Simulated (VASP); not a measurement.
The system is ZnBr2.

```
CELL_PARAMETERS angstrom
3.16047 -2.14053 0.00000
3.16047 2.14053 0.00000
-1.24067 0.00000 6.95584
ATOMIC_POSITIONS crystal
Zn 0.00000 0.00000 0.00000
Br 0.26661 0.26661 0.79160
Br 0.73339 0.73339 0.20840
```

Base run:

- Program: VASP 6.6.1
- Functional: LDA
- Potentials or basis: VASP PAW LDA potentials, release 64 (Zn, Br)
- Cutoff: 500 eV
- k mesh: 6 × 6 × 4
- Occupations: gaussian, width 0.01 eV
- Spin: no spin polarisation

Its results: band gap on the k mesh 2.90 eV (least direct gap 2.96 eV); pressure -3.6 GPa; largest force 0.390 eV/Å.

Problem. The run is repeated on the same cell with these changes: k mesh from 6 × 6 × 4 to 2 × 2 × 1. What comes out?

Solution. Band gap on the k mesh 2.86 eV; pressure -1.1 GPa; largest force 0.565 eV/Å.

Caveats: some runs use coarse meshes; the cell stands under tension (at least some runs).

A k mesh can miss the band edges.

Cost: of two timed runs behind this (LDA single point; inputs of 3 atoms), the shorter took 5.3 s of wall time and the longer 79 s, on one MPI rank of Intel Xeon (Emerald Rapids) or Intel Xeon 8481C. Launch command: `mpirun -np 1 vasp_std > vasp.out`. The hosts were shared with other jobs.
